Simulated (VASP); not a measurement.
OsIF: relaxation of cell and atoms with PBE

OsIF, a slab with vacuum:

```
CELL_PARAMETERS angstrom
3.52379 0.00000 0.00000
-1.76190 3.05169 0.00000
0.00000 0.00000 18.00000
ATOMIC_POSITIONS crystal
Os 0.00000 0.00000 0.50000
F 0.33333 0.66667 0.57955
I 0.66667 0.33333 0.42045
```

```yaml
Program: VASP 6.6.1
Task: relaxation of cell and atoms
Functional: PBE
Potentials_or_basis: VASP PAW PBE potentials, release 64 (Os, F, I)
Cutoff: 600 eV
k_mesh: 12 × 12 × 1
Occupations: fermi-dirac, width 0.02 eV
Spin: no spin polarisation
Dipole_correction: yes
Further_INCAR_settings: ALGO = Normal; EDIFF = 1e-06; IBRION = 2; EDIFFG = -0.005; NSW = 80; ISIF = 3
```

```yaml
Relaxed_cell: a = 3.800 Å, b = 3.800 Å, c = 13.293 Å, α = 90.00°, β = 90.00°, γ = 120.00°
Space_group_after_relaxing_to_0.1_Å: P3m1 (No. 156)
Energy_gained_by_relaxing: 199.4 meV/atom
Ionic_steps: 60
Band_gap_on_the_k_mesh: 1.35 eV (least direct gap 1.56 eV)
```

Forces in eV/Å, atoms in the order of the input:
```
Os   0.000  0.000 -0.001
F    0.000  0.000  0.003
I    0.000  0.000 -0.002
```

The path:
| step | energy change (eV) | largest force (eV/Å) | pressure (GPa) | volume (Å³) |
| --- | --- | --- | --- | --- |
| 1 | 0.0000 | 1.2331 | 0.96 | 193.56 |
| 3 | -0.4822 | 0.9241 | -1.31 | 208.59 |
| 5 | -0.5591 | 1.0280 | 0.29 | 198.97 |
| 7 | -0.5915 | 0.0233 | 0.16 | 196.93 |
| 9 | -0.5923 | 0.0819 | -0.08 | 198.01 |
| 11 | -0.5923 | 0.0758 | -0.04 | 197.92 |
| 13 | -0.5927 | 0.0497 | -0.01 | 197.89 |
| 15 | -0.5926 | 0.0290 | -0.02 | 197.90 |
| 17 | -0.5927 | 0.0400 | -0.01 | 197.90 |
| 19 | -0.5929 | 0.0198 | 0.00 | 197.49 |
| 21 | -0.5929 | 0.0074 | 0.00 | 197.60 |
| 23 | -0.5929 | 0.0102 | 0.00 | 197.57 |
| 25 | -0.5930 | 0.0241 | -0.01 | 197.28 |
| 27 | -0.5930 | 0.0112 | -0.02 | 197.05 |
| 29 | -0.5931 | 0.0767 | -0.05 | 196.04 |
| 31 | -0.5931 | 0.0426 | -0.03 | 196.48 |
| 33 | -0.5931 | 0.0287 | -0.02 | 196.65 |
| 35 | -0.5932 | 0.0237 | -0.02 | 196.20 |
| 37 | -0.5933 | 0.0243 | 0.04 | 195.42 |
| 39 | -0.5934 | 0.0224 | 0.05 | 194.62 |
| 41 | -0.5938 | 0.0495 | 0.10 | 191.40 |
| 43 | -0.5941 | 0.0307 | 0.06 | 190.63 |
| 45 | -0.5946 | 0.0709 | -0.10 | 187.12 |
| 47 | -0.5946 | 0.0341 | -0.04 | 187.94 |
| 49 | -0.5954 | 0.0450 | -0.04 | 183.82 |
| 51 | -0.5958 | 0.0670 | -0.04 | 181.29 |
| 53 | -0.5962 | 0.0680 | -0.03 | 178.46 |
| 55 | -0.5977 | 0.0399 | 0.02 | 168.23 |
| 57 | -0.5980 | 0.0400 | 0.00 | 165.96 |
| 59 | -0.5981 | 0.0109 | 0.02 | 166.07 |
| 60 | -0.5981 | 0.0025 | 0.00 | 166.20 |

Final structure:
```
Os F I
1.0
     3.79961    0.00000    0.00000
    -1.89980    3.29056    0.00000
     0.00000    0.00000   13.29331
Os F I
1 1 1
Direct
  0.00000 0.00000 0.50591
  0.33333 0.66667 0.58236
  0.66667 0.33333 0.41172
```

Levels at points of the mesh, in eV from the valence-band top:
| k point | band 7 | band 8 | band 9 | band 10 | band 11 | band 12 | band 13 | band 14 | band 15 |
| --- | --- | --- | --- | --- | --- | --- | --- | --- | --- |
| (0.00, 0.00, 0.00) | -3.09 | -3.09 | -0.93 | -0.93 | -0.05 | 2.66 | 2.84 | 2.84 | 4.29 |
| (0.50, 0.00, 0.00) | -4.10 | -3.50 | -0.79 | -0.27 | -0.23 | 1.42 | 2.39 | 3.54 | 5.38 |

It took 25 min on 1 thread of Intel(R) Xeon(R) 6975P-C (Granite Rapids), on a shared host, peak memory 0.42 GiB.

Caveat: the relaxation moved the vacuum too, so the length across it says nothing of the material; a cell axis changed by over 15 % at a fixed basis, so the end point is rough; spin-orbit coupling is left out, which moves the levels of the heavy elements.
